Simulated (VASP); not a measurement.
# CaB2 (P1) in VASP: a series of runs

CaB2 is run at these levels: PBE; tasks: single point, relaxation of cell and atoms.

All numbers are computed with VASP 6.6.1; they aren't measurements. Logs are shortened: lines on timing, memory, paths and dates and some standing lists are left out, and cuts for length are marked.

## Step 1: The cell of the first run

The typed cell holds 3 atoms: a = 3.219 Å, b = 3.219 Å, c = 4.072 Å, α = 90.00°, β = 90.00°, γ = 120.00°.

## Step 2: Single point, PBE (atoms moved at random)

Input file INCAR:

```
PREC = Accurate ; ENCUT = 520
EDIFF = 1E-6 ; ISMEAR = 0
SIGMA = 0.15 ; LREAL = False
LASPH = True ; NELM = 80
ALGO = Normal ; ISIF = 2
LWAVE = False ; LCHARG = False
GGA = PE ; NBANDS = 15
```

Input file KPOINTS:

```
regular mesh
0
Gamma
  12 12 8
```

Input file POSCAR:

```
CaB2
1.0
    3.2191851560      0.0000000000      0.0000000000
   -1.6095925780      2.7878961246      0.0000000000
    0.0000000000      0.0000000000      4.0715212130
Ca B
1 2
Direct
   -0.0027738857      0.0144308546     -0.0139177796
    0.3169179721      0.6502827030      0.5102078412
    0.6858559136      0.3352864424      0.5037099384
```

Potentials or basis: VASP PAW PBE potentials, release 64 (Ca_sv, B).

The run is started by

```sh
cat potpaw_PBE.64/Ca_sv/POTCAR potpaw_PBE.64/B/POTCAR > POTCAR
mpirun -np 1 vasp_std > vasp.out
```

OUTCAR:

```text
PREC = Accurate
   ENCUT = 520
   EDIFF = 1E-6
   ISMEAR = 0
   LREAL = False
   LASPH = True
   NELM = 80
   ISIF = 2
   GGA = PE

 ion  position               nearest neighbor table
   1  0.997  0.014  0.986-   2 2.63   3 2.64
   2  0.317  0.650  0.510-   3 1.76   3 1.91   3 1.91   1 2.63
   3  0.686  0.335  0.504-   2 1.76   2 1.91   2 1.91   1 2.64

  LATTYP: Found a hexagonal cell.
 ALAT       =     3.2191851560
 C/A-ratio  =     1.2647676402

  Lattice vectors:

 A1 = (   3.2191851560,   0.0000000000,   0.0000000000)
 A2 = (  -1.6095925780,   2.7878961246,   0.0000000000)
 A3 = (   0.0000000000,   0.0000000000,   4.0715212130)

Analysis of symmetry for initial positions (statically):
=====================================================================
 Subroutine PRICEL returns:
 Original cell was already a primitive cell.

 Routine SETGRP: Setting up the symmetry group for a
 hexagonal supercell.

 Subroutine GETGRP returns: Found  1 space group operations
 (whereof  1 operations were pure point group operations)
 out of a pool of 24 trial point group operations.

The static configuration has the point symmetry C_1 .

Analysis of symmetry for dynamics (positions and initial velocities):
=====================================================================
 Subroutine PRICEL returns:
 Original cell was already a primitive cell.

 Routine SETGRP: Setting up the symmetry group for a
 hexagonal supercell.

 Subroutine GETGRP returns: Found  1 space group operations
 (whereof  1 operations were pure point group operations)
 out of a pool of 24 trial point group operations.

The dynamic configuration has the point symmetry C_1 .

 Subroutine INISYM returns: Found  1 space group operations
 (whereof  1 operations are pure point group operations),
 and found     1 'primitive' translations

----------------------------------------------------------------------------------------

                                     Primitive cell

  volume of cell :      36.5409

  direct lattice vectors                    reciprocal lattice vectors
     3.219185156  0.000000000  0.000000000     0.310637615  0.179346711  0.000000000
    -1.609592578  2.787896125  0.000000000     0.000000000  0.358693422  0.000000000
     0.000000000  0.000000000  4.071521213     0.000000000  0.000000000  0.245608446

  length of vectors
     3.219185156  3.219185156  4.071521213     0.358693422  0.358693422  0.245608446

  position of ions in fractional coordinates (direct lattice)
     0.997226114  0.014430855  0.986082220
     0.316917972  0.650282703  0.510207841
     0.685855914  0.335286442  0.503709938

  ion indices of the primitive-cell ions
   primitive index   ion index
                 1           1
                 2           2
                 3           3

----------------------------------------------------------------------------------------

 KPOINTS: regular mesh

Automatic generation of k-mesh.
 Grid dimensions read from file:
 generate k-points for:   12   12    8

 Generating k-lattice:

  Cartesian coordinates                     Fractional coordinates (reciprocal lattice)
     0.025886468  0.014945559  0.000000000     0.083333333  0.000000000  0.000000000
     0.000000000  0.029891118  0.000000000     0.000000000  0.083333333  0.000000000
     0.000000000  0.000000000  0.030701056     0.000000000  0.000000000  0.125000000

  Length of vectors
     0.029891118  0.029891118  0.030701056

  Shift w.r.t. Gamma in fractional coordinates (k-lattice)
     0.000000000  0.000000000  0.000000000

 Subroutine IBZKPT returns following result:
 ===========================================

 Found    580 irreducible k-points:

 Following reciprocal coordinates:
            Coordinates               Weight
  0.000000  0.000000  0.000000      1.000000
  0.083333  0.000000  0.000000      2.000000
  0.000000  0.083333  0.000000      2.000000
 -0.083333  0.083333  0.000000      2.000000
  0.166667  0.000000  0.000000      2.000000
  0.000000  0.166667  0.000000      2.000000
[... 16 lines left out ...]
  0.166667  0.083333  0.000000      2.000000
 -0.083333  0.250000  0.000000      2.000000
 [... further k-points ...]
   k-points           NKPTS =    580   k-points in BZ     NKDIM =    580   number of bands    NBANDS=     15
   number of dos      NEDOS =    301   number of ions     NIONS =      3
   total plane-waves  NPLWV =  17280
   dimension x,y,z NGX =    24 NGY =   24 NGZ =   30
   dimension x,y,z NGXF=    48 NGYF=   48 NGZF=   60
   ions per type =               1   2
   NGX,Y,Z   is equivalent  to a cutoff of  12.39, 12.39, 12.25 a.u.
   NGXF,Y,Z  is equivalent  to a cutoff of  24.79, 24.79, 24.50 a.u.
 SYSTEM =  unknown system
   PREC   = accura    normal or accurate (medium, high low for compatibility)
   ISTART =      0    job   : 0-new  1-cont  2-samecut
   ICHARG =      2    charge: 1-file 2-atom 10-const
   ISPIN  =      1    spin polarized calculation?
   LNONCOLLINEAR =      F non collinear calculations
   LSORBIT =      F    spin-orbit coupling
   LASPH  =      T    aspherical Exc in radial PAW
   ENCUT  =  520.0 eV  38.22 Ry    6.18 a.u.   5.99  5.99  7.57*2*pi/ulx,y,z
   NELM   =     80;   NELMIN=  2; NELMDL= -5     # of ELM steps
   EDIFF  = 0.1E-05   stopping-criterion for ELM
   LREAL  =      F    real-space projection
   EDIFFG = 0.1E-04   stopping-criterion for IOM
   NSW    =      0    number of steps for IOM
   IBRION =     -1    ionic relax: 0-MD 1-quasi-New 2-CG
   NFREE  =      0    steps in history (QN), initial steepest desc. (CG)
   ISIF   =      2    stress and relaxation
   ISYM   =      2    0-nonsym 1-usesym 2-fastsym
   POTIM  = 0.5000    time-step for ionic-motion
   TEBEG  =    0.0;   TEEND  =   0.0 temperature during run
   PSTRESS=    0.0 pullay stress
   NELECT =      16.0000    total number of electrons
   NUPDOWN=      -1.0000    fix difference up-down
   EMIN   =  10.00;   EMAX   =-10.00  energy-range for DOS
   EFERMI =   0.00;   METHOD = LEGACY
   ISMEAR =     0;   SIGMA  =   0.15  broadening in eV -4-tet -1-fermi 0-gaus
   EFERMI_NEDOS =   21; number of points for ismear=-14 and -15
   IALGO  =     38    algorithm
   IMIX   =      4    mixing-type and parameters
     AMIX     =   0.40;   BMIX     =  1.00
     AMIX_MAG =   1.60;   BMIX_MAG =  1.00
  volume/ion in A,a.u.               =      12.18        82.20
  Fermi-wavevector in a.u.,A,eV,Ry     =   1.243145  2.349203 21.026568  1.545409
  Thomas-Fermi vector in A             =   2.377468
   LORBIT       =      0    0 simple, 1 ext, 2 COOP (PROOUT), +10 PAW based schemes
   GGA     = PE    functional components
   LHFCALC =     F    Hartree Fock is set to
   AEXX    =    0.0000 exact exchange contribution
   IVDW    =     0    specifies the selected vdW correction
   LEPSILON=     F    determine dielectric tensor
   LRPA    =     F    only Hartree local field effects (RPA)
 non-spin polarized calculation
 Gauss-broadening in eV      SIGMA  =   0.15
  energy-cutoff  :      520.00
  volume of cell :       36.54
 maximum number of plane-waves:      1008
   NGX = 11   NGY = 11   NGZ = 15

 number of electron      16.0000001 magnetization

 Free energy of the ion-electron system (eV)
  ---------------------------------------------------
  ext. energy  EPLUGINS =         0.00000000
  ---------------------------------------------------
  free energy    TOTEN  =       -15.68763417 eV

  energy without entropy =      -15.67862387  energy(sigma->0) =      -15.68312902

 E-fermi :   4.6857     XC(G=0): -10.8200

 val. band max:        4.6794933038   @ k =   0.4167   0.1667   0.2500
 cond. band min:       4.7058579275   @ k =   0.5000   0.3333   0.5000
 fundamental gap:      0.0263646237
 Fermi energy:         4.6857494123

 k-point     1 :       0.0000    0.0000    0.0000
  band No.  band energies     occupation
      1     -35.0490      2.00000
      2     -16.0549      2.00000
      3     -15.8432      2.00000
      4     -15.8280      2.00000
      5      -5.7591      2.00000
      6       2.8303      2.00000
      7       4.5430      1.82176
      8       5.1165      0.00005
      9       5.5095      0.00000
     10       9.9455      0.00000
     11      10.1250      0.00000
     12      10.6438      0.00000
     13      10.9087      0.00000
     14      11.2857      0.00000
     15      11.6295      0.00000

 k-point     2 :       0.0833    0.0000    0.0000
  band No.  band energies     occupation
      1     -35.0414      2.00000
      2     -16.0443      2.00000
      3     -15.8989      2.00000
      4     -15.8396      2.00000
      5      -5.6395      2.00000
      6       2.8506      2.00000
      7       4.1191      2.00000
      8       5.2296      0.00000
      9       5.3781      0.00000
     10       9.5718      0.00000
     11      10.0054      0.00000
     12      10.7691      0.00000
     13      10.8921      0.00000
     14      11.6865      0.00000
     15      11.9817      0.00000

 k-point     3 :       0.0000    0.0833    0.0000
  band No.  band energies     occupation
      1     -35.0414      2.00000
      2     -16.0441      2.00000
      3     -15.8888      2.00000
      4     -15.8502      2.00000
      5      -5.6378      2.00000
      6       2.8371      2.00000
      7       4.3243      1.99935
      8       5.0780      0.00022
      9       5.2695      0.00000
     10       9.6181      0.00000
     11      10.0309      0.00000
     12      10.7789      0.00000
     13      10.8924      0.00000
     14      11.3816      0.00000
     15      12.1326      0.00000

 k-point     4 :      -0.0833    0.0833    0.0000
  band No.  band energies     occupation
      1     -35.0414      2.00000
      2     -16.0441      2.00000
      3     -15.8892      2.00000
      4     -15.8497      2.00000
      5      -5.6378      2.00000
      6       2.8375      2.00000
      7       4.3190      1.99946
      8       5.0824      0.00018
      9       5.2713      0.00000
     10       9.6213      0.00000
     11      10.0322      0.00000
     12      10.7658      0.00000
     13      10.9038      0.00000
     14      11.3695      0.00000
     15      12.1428      0.00000
[... 307 lines left out ...]
 k-point    22 :      -0.1667    0.0833    0.0000
  band No.  band energies     occupation
      1     -35.0271      2.00000
      2     -16.0256      2.00000
      3     -15.9940      2.00000
      4     -15.8676      2.00000
      5      -5.4030      2.00000
      6       2.8802      2.00000
      7       3.5190      2.00000
      8       4.8367      0.15472
      9       5.5950      0.00000
     10       9.1366      0.00000
     11      10.0240      0.00000
     12      10.4333      0.00000
     13      11.0390      0.00000
     14      11.9423      0.00000
     15      12.3588      0.00000

 k-point    23 :       0.1667    0.0833    0.0000
  band No.  band energies     occupation
      1     -35.0022      2.00000
      2     -16.1640      2.00000
      3     -15.9884      2.00000
      4     -15.9103      2.00000
      5      -4.9481      2.00000
      6       2.3924      2.00000
      7       2.9775      2.00000
      8       4.3091      1.99962
      9       6.0885      0.00000
     10       8.6933      0.00000
     11       9.5798      0.00000
     12      10.3302      0.00000
     13      11.0273      0.00000
     14      11.9921      0.00000
     15      12.6465      0.00000

 k-point    24 :      -0.0833    0.2500    0.0000
  band No.  band energies     occupation
      1     -35.0021      2.00000
      2     -16.1538      2.00000
      3     -15.9871      2.00000
      4     -15.9231      2.00000
      5      -4.9368      2.00000
      6       2.8136      2.00000
      7       2.9290      2.00000
      8       3.7588      2.00000
      9       5.9801      0.00000
     10       8.8461      0.00000
     11       9.8956      0.00000
     12      10.2288      0.00000
     13      11.1415      0.00000
     14      11.5765      0.00000
     15      12.4642      0.00000

 [... further k-points ...]

------------------------ aborting loop because EDIFF is reached ----------------------------------------

  FORCE on cell =-STRESS in cart. coord.  units (eV):
  Direction    XX          YY          ZZ          XY          YZ          ZX
  --------------------------------------------------------------------------------------
  -------------------------------------------------------------------------------------
  Total        0.2833667      0.3150829      0.2854364      0.0002168     -0.1163367      0.0771445
  in kB       12.4245355     13.8151662     12.5152820      0.0095050     -5.1009155      3.3824901
  external PRESSURE =      12.9183279 kB  Pullay stress =       0.0000000 kB

 VOLUME and BASIS-vectors are now :
 -----------------------------------------------------------------------------
  energy-cutoff  :      520.00
  volume of cell :       36.54
      direct lattice vectors                 reciprocal lattice vectors
     3.219185156  0.000000000  0.000000000     0.310637615  0.179346711  0.000000000
    -1.609592578  2.787896125  0.000000000     0.000000000  0.358693422  0.000000000
     0.000000000  0.000000000  4.071521213     0.000000000  0.000000000  0.245608446

 POSITION                                       TOTAL-FORCE (eV/Angst)
 -----------------------------------------------------------------------------------
      3.18703      0.04023      4.01485         0.204214     -0.269148      0.628171
     -0.02647      1.81292      2.07732         0.266847      0.347155     -0.532824
      1.66822      0.93474      2.05087        -0.471061     -0.078007     -0.095346
 -----------------------------------------------------------------------------------
    total drift:                               -0.000004      0.000179     -0.000311

  FREE ENERGIE OF THE ION-ELECTRON SYSTEM (eV)
  ---------------------------------------------------
  free  energy   TOTEN  =       -15.6876341738 eV

  energy  without entropy=      -15.6786238696  energy(sigma->0) =      -15.68312902
```

Wall time 6.5 min (1 thread of Oxide Virtual Turin-like, shared host); peak memory 0.38 GiB.

Results:

| Quantity | Value |
| --- | --- |
| Free energy | -15.6876 eV |
| Pressure | 1.3 GPa |
| Largest force | 0.713 eV/Å |
| Band gap on the k mesh | zero (bands 8 and 9 overlap by 2.20 eV) |

Forces on the atoms (eV/Å):
```
Ca   0.204 -0.269  0.628
B    0.267  0.347 -0.533
B   -0.471 -0.078 -0.095
```

Caveat: the cell differs from its parent crystal (atoms moved at random).

## Step 3: Relaxation of cell and atoms, PBE

Input file INCAR:

```
PREC     = Accurate       # precision mode
ENCUT    = 600            # plane-wave cutoff, eV
EDIFF    = 1E-7           # SCF threshold, eV
ISMEAR   = 0              # smearing method
SIGMA    = 0.15           # smearing width, eV
LREAL    = False          # projectors in reciprocal space
LASPH    = True           # aspherical terms in the spheres
NELM     = 60             # most SCF steps
ALGO     = Normal         # electronic algorithm
ISIF     = 3              # what is computed and relaxed
LWAVE    = False          # write WAVECAR
LCHARG   = False          # write CHGCAR
GGA      = PE             # functional
IBRION   = 2              # ionic algorithm
NSW      = 100            # ionic steps
EDIFFG   = -0.01          # ionic threshold
```

Input file KPOINTS:

```
Automatic mesh
0
Gamma
  12 12 8
```

POSCAR is that of step 2.

Potentials or basis: VASP PAW PBE potentials, release 64 (Ca_sv, B).

The run is started by

```sh
cat potpaw_PBE.64/Ca_sv/POTCAR potpaw_PBE.64/B/POTCAR > POTCAR
mpirun -np 1 vasp_std > vasp.out
```

Wall time 52 min (1 thread of Oxide Virtual Turin-like, shared host); peak memory 0.44 GiB.

The run converged. Its results:

* Free energy: -15.7465 eV
* Relaxed volume: 12.22 Å³/atom
* Relaxed cell: a = 3.222 Å, b = 3.223 Å, c = 4.077 Å, α = 89.99°, β = 90.01°, γ = 120.00°
* Space group after relaxing (to 0.1 Å): P6/mmm (No. 191)
* Energy gained by relaxing: 19.0 meV/atom
* Ionic steps: 9
* Pressure after relaxing: -0.1 GPa
* Largest force after relaxing: 0.009 eV/Å
* Band gap on the k mesh: zero (bands 8 and 9 overlap by 1.67 eV)

Forces in eV/Å, atoms in the order of the input:
```
Ca   0.002 -0.001  0.003
B    0.005  0.006  0.002
B   -0.007 -0.004 -0.004
```

The path:
```csv
step,energy change (eV),largest force (eV/Å),pressure (GPa),volume (Å³)
1,0.0000,0.7140,1.30,36.54
2,-0.0408,0.3430,-1.10,37.06
3,-0.0466,0.1674,-2.26,37.38
4,-0.0552,0.0970,0.55,36.48
5,-0.0553,0.0946,0.28,36.56
6,-0.0564,0.0582,0.14,36.60
7,-0.0567,0.0445,0.05,36.62
8,-0.0569,0.0165,-0.06,36.65
9,-0.0569,0.0090,-0.11,36.67
```

Final structure:
```cif
data_structure
_symmetry_space_group_name_H-M 'P 1'
_symmetry_Int_Tables_number 1
_cell_length_a 3.2222
_cell_length_b 3.2232
_cell_length_c 4.0772
_cell_angle_alpha 89.986
_cell_angle_beta 90.010
_cell_angle_gamma 120.001
_cell_volume 36.67
loop_
_atom_site_label
_atom_site_type_symbol
_atom_site_fract_x
_atom_site_fract_y
_atom_site_fract_z
_atom_site_occupancy
Ca1 Ca 0.99994 0.00009 0.99994 1
B1 B 0.33220 0.66581 0.49999 1
B2 B 0.66786 0.33410 0.50007 1
```

Levels at points of the mesh, in eV from the Fermi level:
```tsv
k point	band 6	band 7	band 8	band 9	band 10	band 11
(0.00, 0.00, 0.00)	-1.82	0.33	0.38	0.39	5.38	5.39
(0.50, 0.00, 0.00)	-6.38	-1.41	-1.17	0.99	3.10	5.29
(0.00, 0.50, 0.00)	-6.35	-1.43	-1.19	0.99	3.15	5.29
(0.50, 0.50, 0.00)	-6.35	-1.43	-1.18	0.99	3.14	5.29
(0.00, 0.00, 0.50)	-4.69	0.88	0.96	3.37	4.10	4.10
(0.50, 0.00, 0.50)	-5.52	-1.68	-0.88	-0.69	5.24	5.60
(0.00, 0.50, 0.50)	-5.48	-1.70	-0.86	-0.72	5.25	5.59
(0.50, 0.50, 0.50)	-5.49	-1.70	-0.87	-0.71	5.25	5.59
```

The gap in the log of VASP goes by the Fermi energy; the results here count the filled bands.